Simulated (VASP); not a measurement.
# Mg2P2O7 in VASP: a series of runs

The runs below take Mg2P2O7 through single point, with PBE.

Program: VASP 6.6.1. These are calculated values, not measurements. Logs are shortened: lines on timing, memory, paths and dates and some standing lists are left out, and cuts for length are marked.

### 1 The cell of the first run

The cell holds a disordered packing, 11 atoms: a = 4.661 Å, b = 5.061 Å, c = 5.197 Å, α = 93.51°, β = 88.99°, γ = 92.81°.

### 2 Single point, PBE

File INCAR:

```
SYSTEM = Mg2P2O7
  ALGO = Normal
  EDIFF = 1E-6
  ENCUT = 520
  GGA = PE
  GGA_COMPAT = .False.
  ISIF = 2
  ISMEAR = 1
  LASPH = .True.
  LCHARG = .False.
  LREAL = .False.
  LWAVE = .False.
  NBANDS = 39
  NELM = 120
  PREC = Accurate
  SIGMA = 0.15
```

File KPOINTS:

```
k-points
0
Gamma
  3 3 3
  0 0 0
```

File POSCAR:

```
Mg2P2O7
1.0
    4.6421610000     -0.2629700000      0.3280690000
    0.0711670000      5.0364310000     -0.4963100000
   -0.2634950000      0.1952030000      5.1869250000
O Mg P
7 2 2
Direct
    0.2201682111      0.5100508710      0.9417714702
    0.7026745061      0.9451277843      0.9415400547
    0.1156607176      0.9274510297      0.9230861300
    0.7931136346      0.4803970519      0.6181999670
    0.2055623290      0.4919262255      0.4483703306
    0.8052082629      0.4471714719      1.0389049010
    0.4804156749      0.6878142093      0.6663222584
    0.9184611881      0.1316131392      0.3032855254
    0.4006642589      0.1485926168      0.6508620192
    0.5260573054      0.7256851514      0.2440028925
    0.4300671425      0.2643200249      0.1334210489
```

Potentials or basis: VASP PAW PBE potentials, release 64 (O, Mg, P).

The run is started by

```console
> cat potpaw_PBE.64/O/POTCAR potpaw_PBE.64/Mg/POTCAR potpaw_PBE.64/P/POTCAR > POTCAR
> mpirun -np 1 vasp_std > vasp.out
```

OUTCAR:

```text
SYSTEM = Mg2P2O7
   EDIFF = 1E-6
   ENCUT = 520
   GGA = PE
   ISIF = 2
   ISMEAR = 1
   LASPH = .True.
   LREAL = .False.
   NELM = 120
   PREC = Accurate

 ion  position               nearest neighbor table
   1  0.220  0.510  0.942-  11 1.95  10 2.33   9 2.47
   2  0.703  0.945  0.942-   3 1.93  10 2.11  11 2.28   8 2.28   9 2.39
   3  0.116  0.927  0.923-   2 1.93   9 2.24   8 2.37  11 2.42
   4  0.793  0.480  0.618-   7 1.84   8 2.42   9 2.43
   5  0.206  0.492  0.448-   7 1.92  10 2.16  11 2.22   8 2.31   9 2.32
   6  0.805  0.447  0.039-  11 2.01  10 2.18   8 2.26
   7  0.480  0.688  0.666-   4 1.84   5 1.92  10 2.22   9 2.39   9 2.73
   8  0.918  0.132  0.303-   6 2.26   2 2.28   5 2.31   3 2.37   4 2.42  11 2.59  11 2.60  10 2.69
                             9 2.90   9 2.99
   9  0.401  0.149  0.651-   3 2.24   5 2.32   7 2.39   2 2.39   4 2.43   1 2.47  11 2.54   7 2.73
                            11 2.79   8 2.90  10 2.99   8 2.99
  10  0.526  0.726  0.244-   2 2.11   5 2.16   6 2.18   7 2.22   1 2.33  11 2.39   8 2.69  11 2.88
                             9 2.99
  11  0.430  0.264  0.133-   1 1.95   6 2.01   5 2.22   2 2.28  10 2.39   3 2.42   9 2.54   8 2.59
                             8 2.60   9 2.79  10 2.88

  LATTYP: Found a triclinic cell.
 ALAT       =     5.1972805179
 B/A-ratio  =     1.3524656073
 C/A-ratio  =     1.7289272316
 COS(alpha) =     0.0105279311
 COS(beta)  =     0.6220130856
 COS(gamma) =     0.6953213128

  Lattice vectors:

 A1 = (   0.2634950000,  -0.1952030000,  -5.1869250000)
 A2 = (   0.1923280000,  -5.2316340000,  -4.6906150000)
 A3 = (  -4.3074990000,   5.1041980000,  -6.0113040000)

Analysis of symmetry for initial positions (statically):
=====================================================================
 Subroutine PRICEL returns:
 Original cell was already a primitive cell.

 Routine SETGRP: Setting up the symmetry group for a
 triclinic supercell.

 Subroutine GETGRP returns: Found  1 space group operations
 (whereof  1 operations were pure point group operations)
 out of a pool of  2 trial point group operations.

The static configuration has the point symmetry C_1 .

Analysis of symmetry for dynamics (positions and initial velocities):
[... 124 lines left out ...]
   ISIF   =      2    stress and relaxation
   ISYM   =      2    0-nonsym 1-usesym 2-fastsym
   POTIM  = 0.5000    time-step for ionic-motion
   TEBEG  =    0.0;   TEEND  =   0.0 temperature during run
   PSTRESS=    0.0 pullay stress
   NELECT =      56.0000    total number of electrons
   NUPDOWN=      -1.0000    fix difference up-down
   EMIN   =  10.00;   EMAX   =-10.00  energy-range for DOS
   EFERMI =   0.00;   METHOD = LEGACY
   ISMEAR =     1;   SIGMA  =   0.15  broadening in eV -4-tet -1-fermi 0-gaus
   EFERMI_NEDOS =   21; number of points for ismear=-14 and -15
   IALGO  =     38    algorithm
   IMIX   =      4    mixing-type and parameters
     AMIX     =   0.40;   BMIX     =  1.00
     AMIX_MAG =   1.60;   BMIX_MAG =  1.00
  volume/ion in A,a.u.               =      11.11        74.98
  Fermi-wavevector in a.u.,A,eV,Ry     =   1.262082  2.384988 21.672036  1.592850
  Thomas-Fermi vector in A             =   2.395508
   LORBIT       =      0    0 simple, 1 ext, 2 COOP (PROOUT), +10 PAW based schemes
   GGA     = PE    functional components
   LHFCALC =     F    Hartree Fock is set to
   AEXX    =    0.0000 exact exchange contribution
   IVDW    =     0    specifies the selected vdW correction
   LEPSILON=     F    determine dielectric tensor
   LRPA    =     F    only Hartree local field effects (RPA)
 non-spin polarized calculation
 Methfessel and Paxton  Order N= 1 SIGMA  =   0.15
  energy-cutoff  :      520.00
  volume of cell :      122.22
 maximum number of plane-waves:      3298
 NGX is ok and might be reduce to    36

 number of electron      55.9999999 magnetization

 Free energy of the ion-electron system (eV)
  ---------------------------------------------------
  ext. energy  EPLUGINS =         0.00000000
  ---------------------------------------------------
  free energy    TOTEN  =       -46.23452631 eV

  energy without entropy =      -46.23240975  energy(sigma->0) =      -46.23382079

 E-fermi :   4.4254     XC(G=0): -10.6249

 val. band max:        4.3943504161   @ k =   0.3333   0.3333   0.0000
 cond. band min:       4.4546260910   @ k =   0.3333  -0.0000  -0.0000
 fundamental gap:      0.0602756748
 Fermi energy:         4.4254064864

 k-point     1 :       0.0000    0.0000    0.0000
  band No.  band energies     occupation
      1     -16.2513      2.00000
      2     -14.5853      2.00000
      3     -14.1060      2.00000
      4     -13.2105      2.00000
      5     -13.0365      2.00000
      6     -12.0429      2.00000
[... 577 lines left out ...]
     38       9.8794      0.00000
     39      11.9123      0.00000

------------------------ aborting loop because EDIFF is reached ----------------------------------------

  FORCE on cell =-STRESS in cart. coord.  units (eV):
  Direction    XX          YY          ZZ          XY          YZ          ZX
  --------------------------------------------------------------------------------------
  -------------------------------------------------------------------------------------
  Total        1.6280072     -6.4795486      2.4115222      3.3212740      3.7713493      2.1478756
  in kB       21.3410894    -84.9385852     31.6119689     43.5376497     49.4375606     28.1558994
  external PRESSURE =     -10.6618423 kB  Pullay stress =       0.0000000 kB

 VOLUME and BASIS-vectors are now :
 -----------------------------------------------------------------------------
  energy-cutoff  :      520.00
  volume of cell :      122.22
      direct lattice vectors                 reciprocal lattice vectors
     4.642161000 -0.262970000  0.328069000     0.214531061 -0.001950240  0.010971540
     0.071167000  5.036431000 -0.496310000     0.011684007  0.197713457 -0.006847136
    -0.263495000  0.195203000  5.186925000    -0.012450942  0.019041528  0.191443346

 POSITION                                       TOTAL-FORCE (eV/Angst)
 -----------------------------------------------------------------------------------
      0.81020      2.69478      4.70399         2.311149     -3.255023      2.759501
      3.08110      4.75908      4.64515        -1.300404      0.382513      0.763514
      0.35969      4.82082      4.36562         0.961195      2.401416      0.355812
      3.55306      2.33160      3.22833        -1.621370      0.010577     -1.568018
      0.87112      2.51102      2.14895         0.603848     -1.150110     -0.967380
      3.75948      2.04800      0.24403        -3.459830      0.018745      3.153176
      2.10354      3.46786      3.27240         2.006373     -0.496450     -0.965229
      4.19310      0.48054      1.80912         0.233013      1.041534     -1.354405
      1.69902      0.77006      3.43367         0.179648      0.484108      0.934082
      2.42939      3.56416      1.07804         0.139914     -0.837854     -1.515190
      1.98010      1.24418      0.70195        -0.053537      1.400544     -1.595864
 -----------------------------------------------------------------------------------
    total drift:                                0.000322      0.000154     -0.000324

  FREE ENERGIE OF THE ION-ELECTRON SYSTEM (eV)
  ---------------------------------------------------
  free  energy   TOTEN  =       -46.2345263138 eV

  energy  without entropy=      -46.2324097526  energy(sigma->0) =      -46.23382079
```

OSZICAR:

```text
N       E                     dE             d eps       ncg     rms          rms(c)
DAV:   1     0.298129137556E+03    0.29813E+03   -0.28941E+04  1092   0.134E+03
[... 11 lines left out ...]
DAV:  13    -0.462348337559E+02    0.12301E-02   -0.22554E-02  1453   0.621E-01    0.266E-01
DAV:  14    -0.462345457360E+02    0.28802E-03   -0.49584E-03  1393   0.319E-01    0.123E-01
DAV:  15    -0.462344703195E+02    0.75416E-04   -0.87694E-04  1504   0.174E-01    0.575E-02
DAV:  16    -0.462345134934E+02   -0.43174E-04   -0.18114E-04  1176   0.733E-02    0.219E-02
DAV:  17    -0.462345245784E+02   -0.11085E-04   -0.36099E-05  1378   0.363E-02    0.167E-02
DAV:  18    -0.462345254996E+02   -0.92121E-06   -0.11750E-05  1234   0.205E-02    0.723E-03
DAV:  19    -0.462345263138E+02   -0.81414E-06   -0.31829E-06   993   0.102E-02
   1 F= -.46234526E+02 E0= -.46233821E+02  d E =-.211656E-02
```

It took 86 s on 1 thread of Intel Xeon (Emerald Rapids), shared host; peak memory 0.25 GiB.

Results:

| Quantity | Value |
| --- | --- |
| Free energy | -46.2345 eV |
| Pressure | -1.1 GPa |
| Largest force | 4.853 eV/Å |
| Band gap on the k mesh | zero (bands 28 and 29 overlap by 0.13 eV) |

Forces in eV/Å, atoms in the order of the input:
```
O    2.311 -3.255  2.760
O   -1.300  0.383  0.764
O    0.961  2.401  0.356
O   -1.621  0.011 -1.568
O    0.604 -1.150 -0.967
O   -3.460  0.019  3.153
O    2.006 -0.496 -0.965
Mg   0.233  1.042 -1.354
Mg   0.180  0.484  0.934
P    0.140 -0.838 -1.515
P   -0.054  1.401 -1.596
```

Caveat: the k points lie up to 0.45 Å⁻¹ apart.

### 3 Single point, PBE

This run uses another cell than the first one, of 11.67 Å³/atom.

File INCAR:

```
SYSTEM = Mg2P2O7
PREC     = Accurate       ! precision mode
ENCUT    = 520            ! plane-wave cutoff, eV
EDIFF    = 1E-6           ! SCF threshold, eV
ISMEAR   = 1              ! smearing method
SIGMA    = 0.15           ! smearing width, eV
LREAL    = .False.        ! projectors in reciprocal space
LASPH    = .True.         ! aspherical terms in the spheres
NELM     = 120            ! most SCF steps
ALGO     = Normal         ! electronic algorithm
ISIF     = 2              ! what is computed and relaxed
LWAVE    = .False.        ! write WAVECAR
LCHARG   = .False.        ! write CHGCAR
GGA      = PE             ! functional
NBANDS   = 39             ! bands
GGA_COMPAT= .False.
```

File KPOINTS:

```
Automatic mesh
0
Gamma
  3 3 3
  0 0 0
```

File POSCAR:

```
Mg2P2O7
1.0
    4.7193160000     -0.2673410000      0.3335210000
    0.0723500000      5.1201380000     -0.5045590000
   -0.2678750000      0.1984470000      5.2731330000
O Mg P
7 2 2
Direct
    0.2855066501      0.4356736407      0.9945500318
    0.6625401832      0.9649204854      0.9811945291
    0.1428668576      1.0078900526      0.9357562003
    0.7302330108      0.4840418445      0.5812291526
    0.2327638758      0.4372041245      0.4088138181
    0.7216046110      0.4367827100      1.1438708934
    0.5469343037      0.6782355107      0.6255199243
    0.9243785193      0.1572092135      0.2769777807
    0.3939427720      0.1549735635      0.6737014065
    0.5234390938      0.7167538038      0.2226808337
    0.4322688053      0.2703870528      0.1234291828
```

Potentials or basis: VASP PAW PBE potentials, release 64 (O, Mg, P).

The run is started by

```console
> cat potpaw_PBE.64/O/POTCAR potpaw_PBE.64/Mg/POTCAR potpaw_PBE.64/P/POTCAR > POTCAR
> mpirun -np 1 vasp_std > vasp.out
```

Wall time 94 s (1 thread of Intel Xeon (Emerald Rapids), shared host); peak memory 0.25 GiB.

The run converged. Its results:

| Property | Result |
| --- | --- |
| Free energy | -52.7167 eV |
| Pressure | 17.0 GPa |
| Largest force | 15.979 eV/Å |
| Band gap on the k mesh | 0.10 eV (least direct gap 0.11 eV) |

Forces in eV/Å, atoms in the order of the input:
```
O    -5.364  10.027 -11.225
O    -0.978   0.093   1.786
O     1.333   0.841   1.893
O     0.372  -1.116   2.592
O    -0.098  -4.337   0.015
O     1.412   2.712  -0.504
O     1.878   0.730  -0.509
Mg    1.126  -0.024  -0.721
Mg    0.120   0.442  -0.948
P    -1.245   2.204  -1.394
P     1.443 -11.573   9.015
```

Stress tensor (GPa, compression positive):
```
24.53 -1.66 15.27
-1.66  6.06 -7.84
15.27 -7.84 20.45
```

Levels at points of the mesh, in eV from the valence-band top:
| k point | band 24 | band 25 | band 26 | band 27 | band 28 | band 29 | band 30 | band 31 | band 32 | band 33 |
| --- | --- | --- | --- | --- | --- | --- | --- | --- | --- | --- |
| (0.00, 0.00, 0.00) | -1.84 | -1.25 | -0.51 | -0.37 | -0.26 | 0.32 | 1.11 | 1.87 | 3.01 | 4.12 |

Caveat: the k points lie up to 0.44 Å⁻¹ apart; semilocal functionals underestimate gaps, and a narrow one can read as zero.

(Continued in part 2 of 2.)

The gap in the log of VASP goes by the Fermi energy; the results here count the filled bands.